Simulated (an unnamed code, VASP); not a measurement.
Cs2Si3 in VASP and in the unnamed code

INCAR

```
SYSTEM = Cs2Si3
ALGO     = Normal         ! electronic algorithm
EDIFF    = 1E-7           ! SCF threshold, eV
EDIFFG   = -0.04          ! ionic threshold
ENCUT    = 600            ! plane-wave cutoff, eV
GGA      = PE             ! functional
IBRION   = 2              ! ionic algorithm
ISIF     = 3              ! what is computed and relaxed
ISMEAR   = 0              ! smearing method
LASPH    = .True.         ! aspherical terms in the spheres
LCHARG   = .False.        ! write CHGCAR
LREAL    = .False.        ! projectors in reciprocal space
LWAVE    = .False.        ! write WAVECAR
NELM     = 60             ! most SCF steps
NSW      = 90             ! ionic steps
PREC     = Accurate       ! precision mode
SIGMA    = 0.1            ! smearing width, eV
```

KPOINTS

```
k-points
0
Gamma
  6 6 4
  0 0 0
```

File POSCAR:

```
Cs2Si3
1.0
    4.9934834536      0.0000000000      0.0000000000
   -2.4967417268      4.3244835242      0.0000000000
    0.0000000000      0.0000000000      6.0291707706
Cs Si
2 3
Direct
    0.3333333333      0.6666666667      0.1380000000
    0.6666666667      0.3333333333      0.8620000000
    0.0000000000      0.0000000000      0.0000000000
    0.3333333333      0.6666666667      0.6250000000
    0.6666666667      0.3333333333      0.3750000000
```

Input for the unnamed code:

```yaml
crystal:
  lattice:
    - [4.9934834536, 0.0, 0.0]
    - [-2.4967417268, 4.3244835242, 0.0]
    - [0.0, 0.0, 6.0291707706]
  atoms:
    - { symbol: Cs, position: [0.3333333333, 0.6666666667, 0.138] }
    - { symbol: Cs, position: [0.6666666667, 0.3333333333, 0.862] }
    - { symbol: Si, position: [0.0, 0.0, 0.0] }
    - { symbol: Si, position: [0.3333333333, 0.6666666667, 0.625] }
    - { symbol: Si, position: [0.6666666667, 0.3333333333, 0.375] }
basis:
  ecutwfc: 420
kpoints:
  mp_grid: { grid: [6, 6, 4] }
hamiltonian:
  xc: pbe
scf:
  occupations: { method: gaussian, width: 0.1 }
  lower_state_search: "off"
output:
  forces: true
  stress: true
  eigenvalues: true
relax:
  adjacent_minimum: "off"
  f_tol: 0.04
  max_steps: 70
  cell: { stress_tol: 0.4 }
```

Alike in both runs: task relaxation of cell and atoms; functional PBE; k mesh 6 × 6 × 4; occupations gaussian, width 0.1 eV; no spin polarisation.

```csv
,VASP,unnamed code
version,VASP 6.6.1,unnamed code
potentials or method,"VASP PAW PBE potentials, release 64 (Cs_sv, Si), cutoff 600 eV","scalar-relativistic, plane waves, PAW"
valence electrons in the cell,30,30
```

```csv
,VASP,unnamed code,unnamed code less VASP
"gap on the k mesh at the Fermi level, each at its own relaxed structure (eV)",none,none,-
relaxed volume (Å³/atom),33.31,33.81,+0.493
relaxed cell length with the largest relative difference (Å),12.472,12.689,+0.2171
```

A gap of «none» marks a metal or a gap that the smearing closes.

Spin-orbit coupling is off throughout. Noted on VASP's run: the volume moved by over 15 %.

Time and hardware:

|  | VASP | unnamed code |
| --- | --- | --- |
| wall time | not given | 5.4 min |
| run on | 1 core | 1 thread |
| processor | AMD EPYC 9R45 (Zen 5) | AMD EPYC (Zen 3) |
| launch command | `mpirun -np 1 vasp_std > vasp.out` | `dft run input.yaml --threads 1 --pin off --max-ram 2560MiB --backend cpu --events-out ev --progress --plain --runs-dir out` |

Each run was timed once on a host shared with other jobs, which can slow it. The unnamed code's time covers its whole relaxation, of 28 steps. The unnamed code was a development build. These times show the scale of the cost.
